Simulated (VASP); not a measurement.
A run of VASP 6.6.1 is set up as follows.

The input INCAR:

```
SYSTEM = Mn
PREC = Accurate
ENCUT = 520
EDIFF = 1E-7
ISMEAR = 0
SIGMA = 0.1
LREAL = .False.
LASPH = .True.
NELM = 80
ALGO = Fast
ISIF = 2
LWAVE = .False.
LCHARG = .False.
GGA = PE
NBANDS = 48
```

The input KPOINTS:

```
regular mesh
0
Gamma
  6 6 6
  0 0 0
```

POSCAR

```
Mn
1.0
    4.8082004006      2.7760157956      0.8587045628
   -4.8082004006      2.7760157956      0.8587045628
    0.0000000000     -5.5520315912      0.8587045629
Mn
6
Direct
    0.4601365873      0.2266286867      0.0556046492
    0.0556046492      0.4601365873      0.2266286867
    0.2266286867      0.0556046492      0.4601365873
    0.5398634127      0.7733713133      0.9443953508
    0.9443953508      0.5398634127      0.7733713133
    0.7733713133      0.9443953508      0.5398634127
```

Potentials or basis: VASP PAW PBE potentials, release 64 (Mn_pv).

Command:

```console
$ cat potpaw_PBE.64/Mn_pv/POTCAR > POTCAR
$ mpirun -np 1 vasp_std > vasp.out
```

Question: Estimate the band gap on the k mesh.

Answer: Zero (bands 39 and 40 overlap by 0.95 eV).

Question: What does it give for the largest force?

Answer: 0.004 eV/Å.

Question: Predict the pressure.

Answer: 0.1 GPa.

Stress tensor (GPa, compression positive):
```
 0.15  0.00  0.00
 0.00  0.15  0.00
 0.00  0.00 -0.07
```

Caveat: the k points lie up to 0.43 Å⁻¹ apart, too coarse for converged energies and pressures of a metal; the run has no spin polarisation. Spin polarisation is off, so any magnetic state and its effect on volume and gap are missing.

Run time: the PBE single point behind this (6 atoms in its input) took 9.8 min on one MPI rank of Intel Xeon 8259CL. The host was shared with other jobs.
